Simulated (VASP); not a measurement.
Set up this calculation in VASP 6.6.1, as the native input.

```yaml
Task: single point
Functional: r2SCAN
Potentials_or_basis: VASP PAW PBE potentials, release 64 (Ba_sv, Zr_sv, Hf_pv, O)
Cutoff: 770 eV
k_mesh: 1 × 1 × 1, shifted
Occupations: fermi-dirac, width 0.05 eV
Spin: no spin polarisation
Dipole_correction: no
Further_INCAR_settings: LREAL = Auto; ALGO = Normal; EDIFF = 1e-06; NBANDS = 180; ISYM = -1
```

The system is Ba4Hf3ZrO12.

```
Ba Zr Hf O
1.0
     8.32372    0.00000    0.00000
     0.00000    8.32372    0.00000
     0.00000    0.00000    8.32372
Ba Zr Hf O
8 2 6 24
Direct
  0.99984 0.99958 0.00003
  0.00006 0.99945 0.50006
  0.00007 0.50006 0.99980
  0.99991 0.50026 0.49981
  0.50060 0.99945 0.00019
  0.50042 0.99967 0.50010
  0.50044 0.50033 0.99991
  0.50068 0.50017 0.49995
  0.25023 0.24986 0.24997
  0.25027 0.24987 0.74999
  0.25025 0.74986 0.24997
  0.25025 0.74987 0.74997
  0.75024 0.24987 0.24999
  0.75026 0.24986 0.75000
  0.75027 0.74987 0.24996
  0.75025 0.74987 0.74996
  0.25814 0.25201 0.99997
  0.24237 0.24768 0.49996
  0.24464 0.74779 0.99997
  0.25585 0.75194 0.49999
  0.74271 0.24854 0.99992
  0.75782 0.25115 0.49994
  0.75582 0.75115 0.99996
  0.74467 0.74855 0.49994
  0.99936 0.26252 0.24251
  0.99931 0.23728 0.75749
  0.00013 0.73747 0.25542
  0.00014 0.76229 0.74456
  0.50117 0.23714 0.25737
  0.50118 0.26244 0.74236
  0.50038 0.76218 0.24454
  0.50034 0.73745 0.75537
  0.23760 0.99892 0.24785
  0.26300 0.99898 0.75211
  0.26290 0.50077 0.25209
  0.23749 0.50075 0.74784
  0.76270 0.99976 0.25118
  0.73781 0.99973 0.74859
  0.73781 0.49993 0.24865
  0.76263 0.49998 0.75129
```

The input as run:

POSCAR

```
Ba4Hf3ZrO12
1.0
    8.3237210000      0.0000000000      0.0000000000
    0.0000000000      8.3237210000      0.0000000000
    0.0000000000      0.0000000000      8.3237210000
Ba Zr Hf O
8 2 6 24
Direct
    0.9998410000      0.9995830000      0.0000270000
    0.0000550000      0.9994450000      0.5000550000
    0.0000710000      0.5000620000      0.9998030000
    0.9999050000      0.5002650000      0.4998110000
    0.5005960000      0.9994450000      0.0001860000
    0.5004220000      0.9996700000      0.5001030000
    0.5004420000      0.5003290000      0.9999120000
    0.5006800000      0.5001690000      0.4999460000
    0.2502320000      0.2498560000      0.2499740000
    0.2502690000      0.2498650000      0.7499880000
    0.2502530000      0.7498590000      0.2499710000
    0.2502510000      0.7498710000      0.7499700000
    0.7502370000      0.2498710000      0.2499910000
    0.7502570000      0.2498640000      0.7499960000
    0.7502660000      0.7498680000      0.2499650000
    0.7502490000      0.7498740000      0.7499560000
    0.2581370000      0.2520100000      0.9999710000
    0.2423670000      0.2476750000      0.4999580000
    0.2446360000      0.7477940000      0.9999700000
    0.2558490000      0.7519360000      0.4999940000
    0.7427120000      0.2485450000      0.9999200000
    0.7578160000      0.2511490000      0.4999350000
    0.7558200000      0.7511490000      0.9999630000
    0.7446700000      0.7485520000      0.4999450000
    0.9993610000      0.2625190000      0.2425070000
    0.9993120000      0.2372750000      0.7574930000
    0.0001260000      0.7374690000      0.2554170000
    0.0001360000      0.7622910000      0.7445570000
    0.5011670000      0.2371430000      0.2573720000
    0.5011750000      0.2624370000      0.7423620000
    0.5003750000      0.7621810000      0.2445350000
    0.5003370000      0.7374500000      0.7553660000
    0.2375950000      0.9989210000      0.2478480000
    0.2629980000      0.9989840000      0.7521120000
    0.2628990000      0.5007710000      0.2520850000
    0.2374870000      0.5007490000      0.7478410000
    0.7627010000      0.9997590000      0.2511840000
    0.7378120000      0.9997290000      0.7485940000
    0.7378090000      0.4999300000      0.2486480000
    0.7626280000      0.4999830000      0.7512940000
```

INCAR.step1

```
SYSTEM = Ba4Hf3ZrO12
ALGO = Normal ; EDIFF = 1E-5
ENCUT = 770 ; GGA = PE
GGA_COMPAT = .False. ; ISMEAR = -1
ISYM = -1 ; LASPH = .True.
LCHARG = .False. ; LREAL = Auto
LWAVE = .True. ; NBANDS = 180
NELM = 120 ; PREC = Accurate
SIGMA = 0.05
```

INCAR.step2

```
SYSTEM = Ba4Hf3ZrO12
ALGO = Normal ; EDIFF = 1E-6
ENCUT = 770 ; GGA_COMPAT = .False.
ISIF = 2 ; ISMEAR = -1
ISTART = 1 ; ISYM = -1
LASPH = .True. ; LCHARG = .False.
LMIXTAU = .True. ; LREAL = Auto
LWAVE = .False. ; METAGGA = R2SCAN
NBANDS = 180 ; NELM = 120
PREC = Accurate ; SIGMA = 0.05
```

KPOINTS

```
explicit points
1
Reciprocal
  0.25000000   0.25000000   0.25000000 1
```

Potentials or basis: VASP PAW PBE potentials, release 64 (Ba_sv, Zr_sv, Hf_pv, O).

The run is started by

```bash
$ cat potpaw_PBE.64/Ba_sv/POTCAR potpaw_PBE.64/Zr_sv/POTCAR potpaw_PBE.64/Hf_pv/POTCAR potpaw_PBE.64/O/POTCAR > POTCAR
$ cp INCAR.step1 INCAR
$ mpirun -np 1 vasp_std > vasp.out
$ cp INCAR.step2 INCAR
$ mpirun -np 1 vasp_std > vasp.out
```

It gave:

The pressure is 2.3 GPa and the largest force is 0.254 eV/Å. The band gap on the k mesh is 4.84 eV.

Caveat: the PAW data sets were made with another functional, which shifts forces and pressure a little; spin-orbit coupling is left out, which moves the levels of the heavy elements; a shifted mesh leaves out Γ, where band edges can lie.

Wall time 48 min on 1 thread of Intel(R) Xeon(R) Platinum 8259CL CPU @ 2.50GHz (Skylake/Cascade Lake) (shared host), peak memory 1.2 GiB.
